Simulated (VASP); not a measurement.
# In2SiS (Pna2_1) in VASP: single point with PBE

Aim: the single point of In2SiS with PBE.

Program: VASP 6.6.1. These are calculated values, not measurements. Logs are shortened: lines on timing, memory, paths and dates and some standing lists are left out, and cuts for length are marked.

**1. The cell of the first run**

Symmetry: Pna2_1, No. 33, orthorhombic system. The conventional cell has a = 7.489 Å, b = 8.513 Å, c = 7.038 Å, α = 90.00°, β = 90.00°, γ = 90.00°. In (site symmetry 1) has 2 Si at 2.58 to 2.59 Å and 2 S at 2.66 to 2.68 Å within 3.4 Å. In (site symmetry 1) has 2 Si at 2.60 Å and 2 S at 2.67 to 2.69 Å within 3.4 Å. Si (site symmetry 1) has 4 In at 2.58 to 2.60 Å within 3.4 Å. S (site symmetry 1) has 4 In at 2.66 to 2.69 Å within 3.5 Å.

**2. Single point, PBE**

The input, INCAR:

```
  ALGO = Normal
  EDIFF = 1E-6
  ENCUT = 520
  GGA = PE
  ISIF = 2
  ISMEAR = 0
  LASPH = True
  LCHARG = True
  LELF = True
  LREAL = Auto
  LVHAR = True
  LWAVE = False
  NBANDS = 86
  NELM = 60
  PREC = Accurate
  SIGMA = 0.1
```

The input, KPOINTS:

```
k-points
0
Gamma
  2 2 2
```

The input, POSCAR:

```
In2SiS
1.0
    0.0000000000      0.0000000000      7.0376884586
    7.4891698117      0.0000000000      0.0000000000
    0.0000000000      8.5130400292      0.0000000000
In Si S
8 4 4
Direct
    0.8828484167      0.9186702927      0.8659531658
    0.8708628920      0.9169431290      0.3834176573
    0.8828484167      0.4186702927      0.6340468342
    0.8708628920      0.4169431290      0.1165823427
    0.3828484167      0.5813297073      0.3659531658
    0.3708628920      0.5830568710      0.8834176573
    0.3828484167      0.0813297073      0.1340468342
    0.3708628920      0.0830568710      0.6165823427
    0.5019404104      0.9065270430      0.3773490485
    0.0019404104      0.0934729570      0.6226509515
    0.5019404104      0.4065270430      0.1226509515
    0.0019404104      0.5934729570      0.8773490485
    0.0023482808      0.0800580797      0.1262946297
    0.0023482808      0.5800580797      0.3737053703
    0.5023482808      0.4199419203      0.6262946297
    0.5023482808      0.9199419203      0.8737053703
```

Potentials or basis: VASP PAW PBE potentials, release 64 (In_d, Si, S).

The run is started by

```bash
> cat potpaw_PBE.64/In_d/POTCAR potpaw_PBE.64/Si/POTCAR potpaw_PBE.64/S/POTCAR > POTCAR
> mpirun -np 1 vasp_std > vasp.out
```

OUTCAR:

```text
EDIFF = 1E-6
   ENCUT = 520
   GGA = PE
   ISIF = 2
   ISMEAR = 0
   LASPH = True
   LREAL = Auto
   NELM = 60
   PREC = Accurate

 ion  position               nearest neighbor table
   1  0.883  0.919  0.866-  12 2.58  10 2.59  13 2.66  16 2.68
   2  0.871  0.917  0.383-  10 2.60   9 2.60  13 2.67  14 2.69
   3  0.883  0.419  0.634-  10 2.58  12 2.59  14 2.66  15 2.68
   4  0.871  0.417  0.117-  12 2.60  11 2.60  14 2.67  13 2.69
   5  0.383  0.581  0.366-   9 2.58  11 2.59  15 2.66  14 2.68
   6  0.371  0.583  0.883-  11 2.60  12 2.60  15 2.67  16 2.69
[... 8 lines left out ...]
  15  0.502  0.420  0.626-   5 2.66   6 2.67   3 2.68   8 2.69
  16  0.502  0.920  0.874-   7 2.66   8 2.67   1 2.68   6 2.69

  LATTYP: Found a simple orthorhombic cell.
 ALAT       =     7.0376884586
 B/A-ratio  =     1.0641519379
 C/A-ratio  =     1.2096358171

  Lattice vectors:

 A1 = (   0.0000000000,   0.0000000000,   7.0376884586)
 A2 = (   7.4891698117,   0.0000000000,   0.0000000000)
 A3 = (   0.0000000000,   8.5130400292,   0.0000000000)

Analysis of symmetry for initial positions (statically):
=====================================================================
 Subroutine PRICEL returns:
 Original cell was already a primitive cell.

 Routine SETGRP: Setting up the symmetry group for a
 simple orthorhombic supercell.

 Subroutine GETGRP returns: Found  4 space group operations
 (whereof  1 operations were pure point group operations)
 out of a pool of  8 trial point group operations.

The static configuration has the point symmetry C_1 .
 The point group associated with its full space group is C_2v.

Analysis of symmetry for dynamics (positions and initial velocities):
=====================================================================
 Subroutine PRICEL returns:
 Original cell was already a primitive cell.

 Routine SETGRP: Setting up the symmetry group for a
 simple orthorhombic supercell.

 Subroutine GETGRP returns: Found  4 space group operations
 (whereof  1 operations were pure point group operations)
 out of a pool of  8 trial point group operations.

The dynamic configuration has the point symmetry C_1 .
 The point group associated with its full space group is C_2v.

 Subroutine INISYM returns: Found  4 space group operations
 (whereof  1 operations are pure point group operations),
 and found     1 'primitive' translations

----------------------------------------------------------------------------------------

                                     Primitive cell

  volume of cell :     448.6921

  direct lattice vectors                    reciprocal lattice vectors
     0.000000000  0.000000000  7.037688459     0.000000000  0.000000000  0.142092110
     7.489169812  0.000000000  0.000000000     0.133526148  0.000000000  0.000000000
     0.000000000  8.513040029  0.000000000     0.000000000  0.117466850  0.000000000

  length of vectors
     7.037688459  7.489169812  8.513040029     0.142092110  0.133526148  0.117466850

  position of ions in fractional coordinates (direct lattice)
     0.882848417  0.918670293  0.865953166
     0.870862892  0.916943129  0.383417657
     0.882848417  0.418670293  0.634046834
     0.870862892  0.416943129  0.116582343
     0.382848417  0.581329707  0.365953166
     0.370862892  0.583056871  0.883417657
[... 8 lines left out ...]
     0.502348281  0.419941920  0.626294630
     0.502348281  0.919941920  0.873705370

  ion indices of the primitive-cell ions
   primitive index   ion index
                 1           1
                 2           2
                 3           3
                 4           4
                 5           5
                 6           6
[... 8 lines left out ...]
                15          15
                16          16

----------------------------------------------------------------------------------------

 KPOINTS: k-points

Automatic generation of k-mesh.
 Grid dimensions read from file:
 generate k-points for:    2    2    2

 Generating k-lattice:

  Cartesian coordinates                     Fractional coordinates (reciprocal lattice)
     0.000000000  0.000000000  0.071046055     0.500000000  0.000000000  0.000000000
     0.066763074  0.000000000  0.000000000     0.000000000  0.500000000  0.000000000
     0.000000000  0.058733425  0.000000000     0.000000000  0.000000000  0.500000000

  Length of vectors
     0.071046055  0.066763074  0.058733425

  Shift w.r.t. Gamma in fractional coordinates (k-lattice)
     0.000000000  0.000000000  0.000000000

 Subroutine IBZKPT returns following result:
 ===========================================

 Found      8 irreducible k-points:

 Following reciprocal coordinates:
            Coordinates               Weight
  0.000000  0.000000  0.000000      1.000000
  0.500000  0.000000  0.000000      1.000000
  0.000000  0.500000  0.000000      1.000000
  0.500000  0.500000  0.000000      1.000000
  0.000000  0.000000  0.500000      1.000000
  0.500000  0.000000  0.500000      1.000000
  0.000000  0.500000  0.500000      1.000000
  0.500000  0.500000  0.500000      1.000000
   k-points           NKPTS =      8   k-points in BZ     NKDIM =      8   number of bands    NBANDS=     86
   number of dos      NEDOS =    301   number of ions     NIONS =     16
   total plane-waves  NPLWV = 193536
   dimension x,y,z NGX =    54 NGY =   56 NGZ =   64
   dimension x,y,z NGXF=   108 NGYF=  112 NGZF=  128
   ions per type =               8   4   4
   NGX,Y,Z   is equivalent  to a cutoff of  12.76, 12.43, 12.50 a.u.
   NGXF,Y,Z  is equivalent  to a cutoff of  25.51, 24.86, 25.00 a.u.
 SYSTEM =  unknown system
   PREC   = accura    normal or accurate (medium, high low for compatibility)
   ISTART =      0    job   : 0-new  1-cont  2-samecut
   ICHARG =      2    charge: 1-file 2-atom 10-const
   ISPIN  =      1    spin polarized calculation?
   LNONCOLLINEAR =      F non collinear calculations
   LSORBIT =      F    spin-orbit coupling
   LASPH  =      T    aspherical Exc in radial PAW
   ENCUT  =  520.0 eV  38.22 Ry    6.18 a.u.  13.09 13.92 15.83*2*pi/ulx,y,z
   NELM   =     60;   NELMIN=  2; NELMDL= -5     # of ELM steps
   EDIFF  = 0.1E-05   stopping-criterion for ELM
   LREAL  =      T    real-space projection
   EDIFFG = 0.1E-04   stopping-criterion for IOM
   NSW    =      0    number of steps for IOM
   IBRION =     -1    ionic relax: 0-MD 1-quasi-New 2-CG
   NFREE  =      0    steps in history (QN), initial steepest desc. (CG)
   ISIF   =      2    stress and relaxation
   ISYM   =      2    0-nonsym 1-usesym 2-fastsym
   POTIM  = 0.5000    time-step for ionic-motion
   TEBEG  =    0.0;   TEEND  =   0.0 temperature during run
   PSTRESS=    0.0 pullay stress
   NELECT =     144.0000    total number of electrons
   NUPDOWN=      -1.0000    fix difference up-down
   EMIN   =  10.00;   EMAX   =-10.00  energy-range for DOS
   EFERMI =   0.00;   METHOD = LEGACY
   ISMEAR =     0;   SIGMA  =   0.10  broadening in eV -4-tet -1-fermi 0-gaus
   EFERMI_NEDOS =   21; number of points for ismear=-14 and -15
   IALGO  =     38    algorithm
   IMIX   =      4    mixing-type and parameters
     AMIX     =   0.40;   BMIX     =  1.00
     AMIX_MAG =   1.60;   BMIX_MAG =  1.00
  volume/ion in A,a.u.               =      28.04       189.25
  Fermi-wavevector in a.u.,A,eV,Ry     =   1.120847  2.118093 17.092961  1.256297
  Thomas-Fermi vector in A             =   2.257496
   LORBIT       =      0    0 simple, 1 ext, 2 COOP (PROOUT), +10 PAW based schemes
   GGA     = PE    functional components
   LHFCALC =     F    Hartree Fock is set to
   AEXX    =    0.0000 exact exchange contribution
   IVDW    =     0    specifies the selected vdW correction
   LEPSILON=     F    determine dielectric tensor
   LRPA    =     F    only Hartree local field effects (RPA)
 non-spin polarized calculation
 Gauss-broadening in eV      SIGMA  =   0.10
  energy-cutoff  :      520.00
  volume of cell :      448.69
 maximum number of plane-waves:     12136
 NGX is ok and might be reduce to    54
   NGX = 27   NGY = 27   NGZ = 31

 number of electron     144.0000030 magnetization

 Free energy of the ion-electron system (eV)
  ---------------------------------------------------
  ext. energy  EPLUGINS =         0.00000000
  ---------------------------------------------------
  free energy    TOTEN  =       -60.79788667 eV

  energy without entropy =      -60.79780316  energy(sigma->0) =      -60.79784491

 E-fermi :   4.4190     XC(G=0):  -8.7790

 val. band max:        4.1911287833   @ k =   0.0000   0.0000   0.0000
 cond. band min:       4.6456182419   @ k =   0.0000   0.0000   0.0000
 fundamental gap:      0.4544894586
 Fermi energy:         4.4189635486

 k-point     1 :       0.0000    0.0000    0.0000
  band No.  band energies     occupation
      1     -10.2456      2.00000
      2     -10.1697      2.00000
      3     -10.1685      2.00000
      4     -10.0846      2.00000
      5      -9.9457      2.00000
      6      -9.9298      2.00000
[... 76 lines left out ...]
     83       7.8584      0.00000
     84       8.0160      0.00000

 k-point     2 :       0.5000    0.0000    0.0000
  band No.  band energies     occupation
      1     -10.2061      2.00000
      2     -10.2061      2.00000
      3     -10.1211      2.00000
      4     -10.1211      2.00000
      5      -9.9367      2.00000
      6      -9.9367      2.00000
[... 511 lines left out ...]
     83       7.9798      0.00000
     84       7.9798      0.00000

 k-point     8 :       0.5000    0.5000    0.5000
  band No.  band energies     occupation
      1     -10.1643      2.00000
      2     -10.1643      2.00000
      3     -10.1633      2.00000
      4     -10.1633      2.00000
      5      -9.9355      2.00000
      6      -9.9355      2.00000
[... 76 lines left out ...]
     83       7.7436      0.00000
     84       7.7436      0.00000
 [bands above 84 left out]

------------------------ aborting loop because EDIFF is reached ----------------------------------------

  FORCE on cell =-STRESS in cart. coord.  units (eV):
  Direction    XX          YY          ZZ          XY          YZ          ZX
  --------------------------------------------------------------------------------------
  -------------------------------------------------------------------------------------
  Total       -0.5879580      0.3634330     -0.7857502      0.0000000      0.0000000      0.0000000
  in kB       -2.0994641      1.2977367     -2.8057352      0.0000000      0.0000000      0.0000000
  external PRESSURE =      -1.2024875 kB  Pullay stress =       0.0000000 kB

 VOLUME and BASIS-vectors are now :
 -----------------------------------------------------------------------------
  energy-cutoff  :      520.00
  volume of cell :      448.69
      direct lattice vectors                 reciprocal lattice vectors
     0.000000000  0.000000000  7.037688459     0.000000000  0.000000000  0.142092110
     7.489169812  0.000000000  0.000000000     0.133526148  0.000000000  0.000000000
     0.000000000  8.513040029  0.000000000     0.000000000  0.117466850  0.000000000

 POSITION                                       TOTAL-FORCE (eV/Angst)
 -----------------------------------------------------------------------------------
      6.88008      7.37189      6.21321        -0.023953     -0.020106      0.010602
      6.86714      3.26405      6.12886        -0.014925      0.001229     -0.041379
      3.13549      5.39767      6.21321        -0.023953      0.020106      0.010602
      3.12256      0.99247      6.12886        -0.014925     -0.001229     -0.041379
      4.35368      3.11537      2.69437         0.023953     -0.020106      0.010602
      4.36661      7.52057      2.61002         0.014925      0.001229     -0.041379
[... 8 lines left out ...]
      3.14502      5.33167      3.53537        -0.017755      0.019232      0.027218
      6.88960      7.43789      3.53537        -0.017755     -0.019232      0.027218
 -----------------------------------------------------------------------------------
    total drift:                                0.000000      0.000007      0.048406

  FREE ENERGIE OF THE ION-ELECTRON SYSTEM (eV)
  ---------------------------------------------------
  free  energy   TOTEN  =       -60.7978866726 eV

  energy  without entropy=      -60.7978031554  energy(sigma->0) =      -60.79784491
```

Run time: 7.2 min. Hardware: 1 thread of Intel Xeon 8481C, shared host; peak memory 0.55 GiB.

What came out:

```
Free energy            : -60.7979 eV
Pressure               : -0.1 GPa
Largest force          : 0.044 eV/Å
Band gap on the k mesh : 0.45 eV
```

Forces on the atoms (eV/Å):
```
In  -0.024 -0.020  0.011
In  -0.015  0.001 -0.041
In  -0.024  0.020  0.011
In  -0.015 -0.001 -0.041
In   0.024 -0.020  0.011
In   0.015  0.001 -0.041
In   0.024  0.020  0.011
In   0.015 -0.001 -0.041
Si  -0.019 -0.009  0.004
Si   0.019  0.009  0.004
Si  -0.019  0.009  0.004
Si   0.019 -0.009  0.004
S    0.018  0.019  0.027
S    0.018 -0.019  0.027
S   -0.018  0.019  0.027
S   -0.018 -0.019  0.027
```

Levels at points of the mesh, in eV from the valence-band top:
```
           k point  band 70  band 71  band 72  band 73  band 74  band 75
(0.00, 0.00, 0.00)    -0.11    -0.05     0.00     0.45     1.03     1.76
(0.50, 0.00, 0.00)    -0.35    -0.21    -0.21     1.36     1.36     1.51
(0.00, 0.50, 0.00)    -0.43    -0.18    -0.18     1.59     1.59     1.86
(0.50, 0.50, 0.00)    -0.44    -0.44    -0.44     1.49     1.49     1.49
(0.00, 0.00, 0.50)    -0.41    -0.18    -0.18     2.11     2.11     2.36
(0.50, 0.00, 0.50)    -0.64    -0.32    -0.32     1.82     1.82     2.46
(0.00, 0.50, 0.50)    -0.57    -0.36    -0.36     2.18     2.18     2.30
(0.50, 0.50, 0.50)    -0.73    -0.61    -0.61     1.87     1.87     2.28
```

Caveat: the k points lie up to 0.45 Å⁻¹ apart; semilocal functionals underestimate gaps, and a narrow one can read as zero; spin-orbit coupling is left out, which moves the levels of the heavy elements.
